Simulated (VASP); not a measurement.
# Ti in VASP: relaxation of the atoms with PBEsol

Aim: the relaxation of the atoms of Ti with PBEsol.

All numbers are computed with VASP 6.6.1; they aren't measurements. Logs are shortened: lines on timing, memory, paths and dates and some standing lists are left out, and cuts for length are marked.

## Step 1: The cell of the first run

The cell holds a slab with vacuum, 12 atoms: a = 2.900 Å, b = 4.591 Å, c = 28.397 Å, α = 90.00°, β = 90.00°, γ = 90.00°.

## Step 2: Relaxation of the atoms, PBEsol

The input, INCAR:

```
SYSTEM = Ti
ALGO = Normal ; DIPOL = 0.5 0.5 0.500
EDIFF = 1E-7 ; EDIFFG = -0.02
ENCUT = 520 ; GGA = PS
IBRION = 2 ; IDIPOL = 3
ISIF = 2 ; ISMEAR = 0
KPAR = 8 ; LASPH = .TRUE.
LCHARG = .FALSE. ; LDIPOL = .TRUE.
LREAL = .FALSE. ; LWAVE = .FALSE.
NELM = 100 ; NSW = 80
PREC = Accurate ; SIGMA = 0.1
```

The input, KPOINTS:

```
k-points
0
G
  12 8 1
  0 0 0
```

The input, POSCAR:

```
Ti
1.0
    2.9004758373      0.0000000000      0.0000000000
    0.0000000000      4.5909212533      0.0000000000
    0.0000000000      0.0000000000     28.3967240436
Ti
12
Direct
    0.0000000000      0.7500000000      0.2641149729
    0.5000000000      0.2500000000      0.2936006012
    0.5000000000      0.7500000000      0.3525718580
    0.0000000000      0.2500000000      0.3820574864
    0.0000000000      0.7500000000      0.4410287432
    0.5000000000      0.2500000000      0.4705143716
    0.5000000000      0.7500000000      0.5294856284
    0.0000000000      0.2500000000      0.5589712568
    0.0000000000      0.7500000000      0.6179425136
    0.5000000000      0.2500000000      0.6474281420
    0.5000000000      0.7500000000      0.7063993988
    0.0000000000      0.2500000000      0.7358850271
```

Potentials or basis: VASP PAW PBE potentials, release 64 (Ti_sv).

Command:

```bash
> cat potpaw_PBE.64/Ti_sv/POTCAR > POTCAR
> mpirun -np 8 vasp_std > vasp.out
```

OUTCAR:

```text
SYSTEM = Ti
   EDIFF = 1E-7
   EDIFFG = -0.02
   ENCUT = 520
   GGA = PS
   IBRION = 2
   ISIF = 2
   ISMEAR = 0
   LASPH = .TRUE.
   LREAL = .FALSE.
   NELM = 100
   NSW = 80
   PREC = Accurate

 ion  position               nearest neighbor table
   1  0.000  0.750  0.264-   2 2.84   2 2.84   2 2.84   2 2.84   3 2.90   3 2.90
   2  0.500  0.250  0.294-   1 2.84   1 2.84   1 2.84   1 2.84   3 2.84   3 2.84   4 2.90   4 2.90

   3  0.500  0.750  0.353-   4 2.84   4 2.84   4 2.84   4 2.84   2 2.84   2 2.84   1 2.90   1 2.90
                             5 2.90   5 2.90
   4  0.000  0.250  0.382-   3 2.84   3 2.84   3 2.84   3 2.84   5 2.84   5 2.84   6 2.90   6 2.90
                             2 2.90   2 2.90
   5  0.000  0.750  0.441-   6 2.84   6 2.84   6 2.84   6 2.84   4 2.84   4 2.84   3 2.90   3 2.90
                             7 2.90   7 2.90
   6  0.500  0.250  0.471-   5 2.84   5 2.84   5 2.84   5 2.84   7 2.84   7 2.84   4 2.90   4 2.90
                             8 2.90   8 2.90
   7  0.500  0.750  0.529-   8 2.84   8 2.84   8 2.84   8 2.84   6 2.84   6 2.84   9 2.90   9 2.90
                             5 2.90   5 2.90
   8  0.000  0.250  0.559-   7 2.84   7 2.84   7 2.84   7 2.84   9 2.84   9 2.84   6 2.90   6 2.90
                            10 2.90  10 2.90
   9  0.000  0.750  0.618-  10 2.84  10 2.84  10 2.84  10 2.84   8 2.84   8 2.84   7 2.90   7 2.90
                            11 2.90  11 2.90
  10  0.500  0.250  0.647-   9 2.84   9 2.84   9 2.84   9 2.84  11 2.84  11 2.84  12 2.90  12 2.90
                             8 2.90   8 2.90
  11  0.500  0.750  0.706-  12 2.84  12 2.84  12 2.84  12 2.84  10 2.84  10 2.84   9 2.90   9 2.90

  12  0.000  0.250  0.736-  11 2.84  11 2.84  11 2.84  11 2.84  10 2.90  10 2.90

  LATTYP: Found a simple orthorhombic cell.
 ALAT       =     2.9004758373
 B/A-ratio  =     1.5828165828
 C/A-ratio  =     9.7903673868

  Lattice vectors:

 A1 = (   2.9004758373,   0.0000000000,   0.0000000000)
 A2 = (   0.0000000000,   4.5909212533,   0.0000000000)
 A3 = (   0.0000000000,   0.0000000000,  28.3967240436)

Analysis of symmetry for initial positions (statically):
=====================================================================
 Subroutine PRICEL returns:
 Original cell was already a primitive cell.

 Routine SETGRP: Setting up the symmetry group for a
 simple orthorhombic supercell.

 Subroutine GETGRP returns: Found  8 space group operations
 (whereof  4 operations were pure point group operations)
 out of a pool of  8 trial point group operations.

The static configuration has the point symmetry C_2h.
 The point group associated with its full space group is D_2h.

Analysis of symmetry for dynamics (positions and initial velocities):
=====================================================================
 Subroutine PRICEL returns:
 Original cell was already a primitive cell.

 Routine SETGRP: Setting up the symmetry group for a
 simple orthorhombic supercell.

 Subroutine GETGRP returns: Found  8 space group operations
 (whereof  4 operations were pure point group operations)
 out of a pool of  8 trial point group operations.

The dynamic configuration has the point symmetry C_2h.
 The point group associated with its full space group is D_2h.

 Subroutine INISYM returns: Found  8 space group operations
 (whereof  4 operations are pure point group operations),
 and found     1 'primitive' translations

----------------------------------------------------------------------------------------

                                     Primitive cell

  volume of cell :     378.1267

  direct lattice vectors                    reciprocal lattice vectors
     2.900475837  0.000000000  0.000000000     0.344771016  0.000000000  0.000000000
     0.000000000  4.590921253  0.000000000     0.000000000  0.217821205  0.000000000
     0.000000000  0.000000000 28.396724044     0.000000000  0.000000000  0.035215330

  length of vectors
     2.900475837  4.590921253 28.396724044     0.344771016  0.217821205  0.035215330

  position of ions in fractional coordinates (direct lattice)
     0.000000000  0.750000000  0.264114973
     0.500000000  0.250000000  0.293600601
[... 81 lines left out ...]
   total plane-waves  NPLWV = 186624
   dimension x,y,z NGX =    24 NGY =   36 NGZ =  216
   dimension x,y,z NGXF=    48 NGYF=   72 NGZF=  432
   ions per type =              12
   NGX,Y,Z   is equivalent  to a cutoff of  13.76, 13.04, 12.65 a.u.
   NGXF,Y,Z  is equivalent  to a cutoff of  27.51, 26.07, 25.29 a.u.
 SYSTEM =  Ti
   PREC   = accura    normal or accurate (medium, high low for compatibility)
   ISTART =      0    job   : 0-new  1-cont  2-samecut
   ICHARG =      2    charge: 1-file 2-atom 10-const
   ISPIN  =      1    spin polarized calculation?
   LNONCOLLINEAR =      F non collinear calculations
   LSORBIT =      F    spin-orbit coupling
   LASPH  =      T    aspherical Exc in radial PAW
   ENCUT  =  520.0 eV  38.22 Ry    6.18 a.u.   5.39  8.54 52.80*2*pi/ulx,y,z
   NELM   =    100;   NELMIN=  2; NELMDL= -5     # of ELM steps
   EDIFF  = 0.1E-06   stopping-criterion for ELM
   LREAL  =      F    real-space projection
   EDIFFG = -.2E-01   stopping-criterion for IOM
   NSW    =     80    number of steps for IOM
   IBRION =      2    ionic relax: 0-MD 1-quasi-New 2-CG
   NFREE  =      1    steps in history (QN), initial steepest desc. (CG)
   ISIF   =      2    stress and relaxation
   ISYM   =      2    0-nonsym 1-usesym 2-fastsym
   POTIM  = 0.5000    time-step for ionic-motion
   TEBEG  =    0.0;   TEEND  =   0.0 temperature during run
   PSTRESS=    0.0 pullay stress
   NELECT =     144.0000    total number of electrons
   NUPDOWN=      -1.0000    fix difference up-down
   EMIN   =  10.00;   EMAX   =-10.00  energy-range for DOS
   EFERMI =   0.00;   METHOD = LEGACY
   ISMEAR =     0;   SIGMA  =   0.10  broadening in eV -4-tet -1-fermi 0-gaus
   EFERMI_NEDOS =   21; number of points for ismear=-14 and -15
   IALGO  =     38    algorithm
   IMIX   =      4    mixing-type and parameters
     AMIX     =   0.40;   BMIX     =  1.00
     AMIX_MAG =   1.60;   BMIX_MAG =  1.00
  volume/ion in A,a.u.               =      31.51       212.64
  Fermi-wavevector in a.u.,A,eV,Ry     =   1.186633  2.242412 19.158346  1.408099
  Thomas-Fermi vector in A             =   2.322802
   LORBIT       =      0    0 simple, 1 ext, 2 COOP (PROOUT), +10 PAW based schemes
   GGA     = PS    functional components
   LHFCALC =     F    Hartree Fock is set to
   AEXX    =    0.0000 exact exchange contribution
   IVDW    =     0    specifies the selected vdW correction
   LEPSILON=     F    determine dielectric tensor
   LRPA    =     F    only Hartree local field effects (RPA)
 conjugate gradient relaxation of ions
 non-spin polarized calculation
 Gauss-broadening in eV      SIGMA  =   0.10
  energy-cutoff  :      520.00
  volume of cell :      378.13
 maximum number of plane-waves:     10243
 NGX is ok and might be reduce to    24

--------------------------------------- Ionic step        1  -------------------------------------------

 number of electron     144.0000042 magnetization

 Free energy of the ion-electron system (eV)
  ---------------------------------------------------
  ext. energy  EPLUGINS =         0.00000000
  ---------------------------------------------------
  free energy    TOTEN  =       -96.38736554 eV

  energy without entropy =      -96.29305307  energy(sigma->0) =      -96.34020931

------------------------ aborting loop because EDIFF is reached ----------------------------------------

  FORCE on cell =-STRESS in cart. coord.  units (eV):
  Direction    XX          YY          ZZ          XY          YZ          ZX
  --------------------------------------------------------------------------------------
  -------------------------------------------------------------------------------------
  Total       -4.5023945     -4.4383420     -2.8484188      0.0000000     -0.0000000      0.0000000
  in kB      -19.0772948    -18.8058953    -12.0691611      0.0000000     -0.0000000      0.0000000
  external PRESSURE =     -16.6507837 kB  Pullay stress =       0.0000000 kB
[... 309 lines left out ...]
--------------------------------------- Ionic step        8  -------------------------------------------

 number of electron     144.0000045 magnetization

 dipolmoment           0.000000      0.000000      0.000000 electrons x Angstroem

------------------------ aborting loop because EDIFF is reached ----------------------------------------

  FORCE on cell =-STRESS in cart. coord.  units (eV):
  Direction    XX          YY          ZZ          XY          YZ          ZX
  --------------------------------------------------------------------------------------
  -------------------------------------------------------------------------------------
  Total       -4.1166220     -2.7753820     -0.5813759      0.0000000     -0.0000000      0.0000000
  in kB      -17.4427211    -11.7596939     -2.4633736      0.0000000     -0.0000000      0.0000000
  external PRESSURE =     -10.5552629 kB  Pullay stress =       0.0000000 kB
[... 33 lines left out ...]
--------------------------------------- Ionic step        9  -------------------------------------------

 number of electron     144.0000047 magnetization

 dipolmoment           0.000000      0.000000     -0.000000 electrons x Angstroem

 Free energy of the ion-electron system (eV)
  ---------------------------------------------------
  ext. energy  EPLUGINS =         0.00000000
  ---------------------------------------------------
  free energy    TOTEN  =       -96.43528263 eV

  energy without entropy =      -96.34420032  energy(sigma->0) =      -96.38974147

 E-fermi :   2.8162     XC(G=0):  -6.9839

 val. band max:        2.8104303543   @ k =   0.2500   0.2500   0.0000
 cond. band min:       2.8186100874   @ k =   0.2500   0.2500   0.0000
 fundamental gap:      0.0081797331
 Fermi energy:         2.8161734301

 k-point     1 :       0.0000    0.0000    0.0000
  band No.  band energies     occupation
      1     -53.9078      2.00000
      2     -53.9078      2.00000
      3     -53.7435      2.00000
      4     -53.7180      2.00000
      5     -53.6733      2.00000
      6     -53.6350      2.00000
[... 2077 lines left out ...]
     83       3.4522      0.00000
     84       3.6110      0.00000

 [... further k-points ...]

 [bands above 84 left out]

------------------------ aborting loop because EDIFF is reached ----------------------------------------

 vacuum level on the upper side and lower side of the slab       (xc-potential included)        -0.011        -0.011

  FORCE on cell =-STRESS in cart. coord.  units (eV):
  Direction    XX          YY          ZZ          XY          YZ          ZX
  --------------------------------------------------------------------------------------
  -------------------------------------------------------------------------------------
  Total       -4.1032685     -2.7184386     -0.4356850      0.0000000     -0.0000000      0.0000000
  in kB      -17.3861405    -11.5184162     -1.8460600      0.0000000     -0.0000000      0.0000000
  external PRESSURE =     -10.2502056 kB  Pullay stress =       0.0000000 kB
[... 27 lines left out ...]
  FREE ENERGIE OF THE ION-ELECTRON SYSTEM (eV)
  ---------------------------------------------------
  free  energy   TOTEN  =       -96.4352826253 eV

  energy  without entropy=      -96.3442003218  energy(sigma->0) =      -96.38974147

 reached required accuracy - stopping structural energy minimisation

 vacuum level on the upper side and lower side of the slab         6.762         6.762
```

Run time: 31 min. Hardware: 8 MPI ranks of AMD EPYC 9R45 (Zen 5), shared host; peak memory 0.98 GiB.

Results:

* Free energy: -96.4353 eV
* Energy gained by relaxing: 4.0 meV/atom
* Ionic steps: 9
* Largest force after relaxing: 0.018 eV/Å
* Band gap on the k mesh: zero (bands 72 and 73 overlap by 0.57 eV)

Forces in eV/Å, atoms in the order of the input:
```
Ti   0.000  0.000  0.012
Ti   0.000  0.000  0.011
Ti   0.000  0.000  0.011
Ti   0.000  0.000 -0.009
Ti   0.000  0.000  0.018
Ti   0.000  0.000 -0.008
Ti   0.000  0.000  0.008
Ti   0.000  0.000 -0.018
Ti   0.000  0.000  0.009
Ti   0.000  0.000 -0.011
Ti   0.000  0.000 -0.011
Ti   0.000  0.000 -0.012
```

Step by step:
| step | energy change (eV) | largest force (eV/Å) | pressure (GPa) |
| --- | --- | --- | --- |
| 1 | 0.0000 | 0.3030 | -1.67 |
| 2 | -0.0170 | 0.2344 | -1.56 |
| 3 | -0.0416 | 0.1100 | -1.23 |
| 4 | -0.0418 | 0.1077 | -1.19 |
| 5 | -0.0446 | 0.0577 | -1.15 |
| 6 | -0.0457 | 0.0789 | -1.10 |
| 7 | -0.0468 | 0.0428 | -1.08 |
| 8 | -0.0473 | 0.0511 | -1.06 |
| 9 | -0.0479 | 0.0184 | -1.03 |

Final structure:
```
Ti
1.0
     2.90048    0.00000    0.00000
     0.00000    4.59092    0.00000
     0.00000    0.00000   28.39672
Ti
12
Direct
  0.00000 0.75000 0.26676
  0.50000 0.25000 0.29588
  0.50000 0.75000 0.35089
  0.00000 0.25000 0.38257
  0.00000 0.75000 0.44000
  0.50000 0.25000 0.47078
  0.50000 0.75000 0.52922
  0.00000 0.25000 0.56000
  0.00000 0.75000 0.61743
  0.50000 0.25000 0.64911
  0.50000 0.75000 0.70412
  0.00000 0.25000 0.73324
```

Levels at points of the mesh, in eV from the Fermi level:
| k point | band 70 | band 71 | band 72 | band 73 | band 74 | band 75 |
| --- | --- | --- | --- | --- | --- | --- |
| (0.00, 0.00, 0.00) | 0.11 | 0.35 | 0.39 | 0.52 | 0.55 | 0.61 |
| (0.50, 0.00, 0.00) | -0.81 | -0.72 | -0.70 | 0.24 | 0.28 | 0.41 |
| (0.00, 0.50, 0.00) | -0.17 | 0.10 | 0.10 | 0.22 | 0.22 | 0.35 |
| (0.50, 0.50, 0.00) | -0.62 | -0.32 | -0.32 | -0.04 | -0.04 | 0.24 |

Caveat: the PAW data sets were made with another functional, which shifts forces and pressure a little.
